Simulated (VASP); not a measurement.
# TiN (Fm-3m) in VASP: single point with PBE

Aim: the single point of TiN with PBE.

All numbers are computed with VASP 6.6.1; they aren't measurements. Logs are shortened: lines on timing, memory, paths and dates and some standing lists are left out, and cuts for length are marked.

### 1 The cell of the first run

It takes space group Fm-3m (No. 225, cubic). Conventional cell: a = 4.247 Å, b = 4.247 Å, c = 4.247 Å, α = 90.00°, β = 90.00°, γ = 90.00°. Within 2.8 Å of Ti (site symmetry m-3m) lie 6 N at 2.12 Å. Within 2.8 Å of N (site symmetry m-3m) lie 6 Ti at 2.12 Å.

### 2 Single point, PBE

Input file INCAR:

```
SYSTEM = TiN
PREC     = Accurate       ! precision mode
ENCUT    = 600            ! plane-wave cutoff, eV
EDIFF    = 1E-6           ! SCF threshold, eV
ISMEAR   = 0              ! smearing method
SIGMA    = 0.1            ! smearing width, eV
LREAL    = .False.        ! projectors in reciprocal space
LASPH    = .True.         ! aspherical terms in the spheres
NELM     = 120            ! most SCF steps
ALGO     = Normal         ! electronic algorithm
ISIF     = 2              ! what is computed and relaxed
LWAVE    = .False.        ! write WAVECAR
LCHARG   = .False.        ! write CHGCAR
GGA      = PE             ! functional
NBANDS   = 16             ! bands
GGA_COMPAT= .False.
```

Input file KPOINTS:

```
regular mesh
0
Gamma
  18 18 18
  0 0 0
```

Input file POSCAR:

```
TiN
1.0
    0.0000000000      2.1233522794      2.1233522794
    2.1233522794      0.0000000000      2.1233522794
    2.1233522794      2.1233522794      0.0000000000
Ti N
1 1
Direct
    0.0000000000      0.0000000000      0.0000000000
    0.5000000000      0.5000000000      0.5000000000
```

Potentials or basis: VASP PAW PBE potentials, release 64 (Ti_sv, N).

Command:

```
cat potpaw_PBE.64/Ti_sv/POTCAR potpaw_PBE.64/N/POTCAR > POTCAR
mpirun -np 1 vasp_std > vasp.out
```

OUTCAR:

```text
SYSTEM = TiN
   PREC = Accurate
   ENCUT = 600
   EDIFF = 1E-6
   ISMEAR = 0
   LREAL = .False.
   LASPH = .True.
   NELM = 120
   ISIF = 2
   GGA = PE

 ion  position               nearest neighbor table
   1  0.000  0.000  0.000-   2 2.12   2 2.12   2 2.12   2 2.12   2 2.12   2 2.12
   2  0.500  0.500  0.500-   1 2.12   1 2.12   1 2.12   1 2.12   1 2.12   1 2.12

  LATTYP: Found a face centered cubic cell.
 ALAT       =     4.2467045588

  Lattice vectors:

 A1 = (   0.0000000000,   2.1233522794,   2.1233522794)
 A2 = (   2.1233522794,   0.0000000000,   2.1233522794)
 A3 = (   2.1233522794,   2.1233522794,   0.0000000000)

Analysis of symmetry for initial positions (statically):
=====================================================================
 Subroutine PRICEL returns:
 Original cell was already a primitive cell.

 Routine SETGRP: Setting up the symmetry group for a
 face centered cubic supercell.

 Subroutine GETGRP returns: Found 48 space group operations
 (whereof 48 operations were pure point group operations)
 out of a pool of 48 trial point group operations.

The static configuration has the point symmetry O_h .

Analysis of symmetry for dynamics (positions and initial velocities):
=====================================================================
 Subroutine PRICEL returns:
 Original cell was already a primitive cell.

 Routine SETGRP: Setting up the symmetry group for a
 face centered cubic supercell.

 Subroutine GETGRP returns: Found 48 space group operations
 (whereof 48 operations were pure point group operations)
 out of a pool of 48 trial point group operations.

The dynamic configuration has the point symmetry O_h .

 Subroutine INISYM returns: Found 48 space group operations
 (whereof 48 operations are pure point group operations),
 and found     1 'primitive' translations

----------------------------------------------------------------------------------------

                                     Primitive cell

  volume of cell :      19.1468

  direct lattice vectors                    reciprocal lattice vectors
     0.000000000  2.123352279  2.123352279    -0.235476706  0.235476706  0.235476706
     2.123352279  0.000000000  2.123352279     0.235476706 -0.235476706  0.235476706
     2.123352279  2.123352279  0.000000000     0.235476706  0.235476706 -0.235476706

  length of vectors
     3.002873591  3.002873591  3.002873591     0.407857618  0.407857618  0.407857618

  position of ions in fractional coordinates (direct lattice)
     0.000000000  0.000000000  0.000000000
     0.500000000  0.500000000  0.500000000

[... 78 lines left out ...]
   EDIFFG = 0.1E-04   stopping-criterion for IOM
   NSW    =      0    number of steps for IOM
   IBRION =     -1    ionic relax: 0-MD 1-quasi-New 2-CG
   NFREE  =      0    steps in history (QN), initial steepest desc. (CG)
   ISIF   =      2    stress and relaxation
   ISYM   =      2    0-nonsym 1-usesym 2-fastsym
   POTIM  = 0.5000    time-step for ionic-motion
   TEBEG  =    0.0;   TEEND  =   0.0 temperature during run
   PSTRESS=    0.0 pullay stress
   NELECT =      17.0000    total number of electrons
   NUPDOWN=      -1.0000    fix difference up-down
   EMIN   =  10.00;   EMAX   =-10.00  energy-range for DOS
   EFERMI =   0.00;   METHOD = LEGACY
   ISMEAR =     0;   SIGMA  =   0.10  broadening in eV -4-tet -1-fermi 0-gaus
   EFERMI_NEDOS =   21; number of points for ismear=-14 and -15
   IALGO  =     38    algorithm
   IMIX   =      4    mixing-type and parameters
     AMIX     =   0.40;   BMIX     =  1.00
     AMIX_MAG =   1.60;   BMIX_MAG =  1.00
  volume/ion in A,a.u.               =       9.57        64.60
  Fermi-wavevector in a.u.,A,eV,Ry     =   1.573472  2.973431 33.685507  2.475815
  Thomas-Fermi vector in A             =   2.674751
   LORBIT       =      0    0 simple, 1 ext, 2 COOP (PROOUT), +10 PAW based schemes
   GGA     = PE    functional components
   LHFCALC =     F    Hartree Fock is set to
   AEXX    =    0.0000 exact exchange contribution
   IVDW    =     0    specifies the selected vdW correction
   LEPSILON=     F    determine dielectric tensor
   LRPA    =     F    only Hartree local field effects (RPA)
 non-spin polarized calculation
 Gauss-broadening in eV      SIGMA  =   0.10
  energy-cutoff  :      600.00
  volume of cell :       19.15
 maximum number of plane-waves:       650
   NGX = 11   NGY = 11   NGZ = 11

 number of electron      17.0000002 magnetization

 Free energy of the ion-electron system (eV)
  ---------------------------------------------------
  ext. energy  EPLUGINS =         0.00000000
  ---------------------------------------------------
  free energy    TOTEN  =       -19.63989884 eV

  energy without entropy =      -19.63562234  energy(sigma->0) =      -19.63776059

 E-fermi :  11.4023     XC(G=0): -13.0005

 val. band max:       11.3716078603   @ k =  -0.1667   0.1111   0.0000
 cond. band min:      11.4069216643   @ k =   0.1111   0.0556   0.0000
 fundamental gap:      0.0353138040
 Fermi energy:        11.4023445619

 k-point     1 :       0.0000    0.0000    0.0000
  band No.  band energies     occupation
      1     -46.4746      2.00000
      2     -22.4572      2.00000
      3     -22.4572      2.00000
      4     -22.4572      2.00000
      5      -5.6798      2.00000
      6       9.3613      2.00000
[... 433 lines left out ...]
      3     -22.5047      2.00000
      4     -22.4754      2.00000
      5      -4.6481      2.00000
      6       5.9460      2.00000
[... 8 lines left out ...]
     15      24.3129      0.00000
     16      28.4201      0.00000

 [... further k-points ...]

------------------------ aborting loop because EDIFF is reached ----------------------------------------

  FORCE on cell =-STRESS in cart. coord.  units (eV):
  Direction    XX          YY          ZZ          XY          YZ          ZX
  --------------------------------------------------------------------------------------
  -------------------------------------------------------------------------------------
  Total        0.0433807      0.0433807      0.0433807      0.0000000     -0.0000000      0.0000000
  in kB        3.6300401      3.6300401      3.6300401      0.0000000     -0.0000000      0.0000000
  external PRESSURE =       3.6300401 kB  Pullay stress =       0.0000000 kB

 VOLUME and BASIS-vectors are now :
 -----------------------------------------------------------------------------
  energy-cutoff  :      600.00
  volume of cell :       19.15
      direct lattice vectors                 reciprocal lattice vectors
     0.000000000  2.123352279  2.123352279    -0.235476706  0.235476706  0.235476706
     2.123352279  0.000000000  2.123352279     0.235476706 -0.235476706  0.235476706
     2.123352279  2.123352279  0.000000000     0.235476706  0.235476706 -0.235476706

 POSITION                                       TOTAL-FORCE (eV/Angst)
 -----------------------------------------------------------------------------------
      0.00000      0.00000      0.00000         0.000000      0.000000      0.000000
      2.12335      2.12335      2.12335         0.000000     -0.000000     -0.000000
 -----------------------------------------------------------------------------------
    total drift:                                0.000000     -0.000000     -0.000000

  FREE ENERGIE OF THE ION-ELECTRON SYSTEM (eV)
  ---------------------------------------------------
  free  energy   TOTEN  =       -19.6398988359 eV

  energy  without entropy=      -19.6356223431  energy(sigma->0) =      -19.63776059
```

Wall time 80 s (1 thread of Intel Xeon (Emerald Rapids), shared host); peak memory 0.19 GiB.

Results:

```
Free energy            : -19.6399 eV
Pressure               : 0.4 GPa
Band gap on the k mesh : zero (an odd number of electrons rules out a gap without spin polarisation)
```

Levels at points of the mesh, in eV from the Fermi level:
```csv
k point,band 6,band 7,band 8,band 9,band 10,band 11,band 12,band 13
"(0.00, 0.00, 0.00)",-2.04,-2.04,-2.04,-0.61,-0.61,-0.61,0.57,0.57
"(0.50, 0.00, 0.00)",-8.06,-5.46,-5.46,1.67,1.67,2.34,5.70,5.70
"(0.50, 0.50, 0.00)",-5.83,-3.23,-3.23,-3.05,1.63,2.37,2.37,3.57
```

Caveat: an odd number of electrons without spin polarisation forces a metal; a magnetic or distorted state may lie lower.

The gap in the log of VASP goes by the Fermi energy; the results here count the filled bands.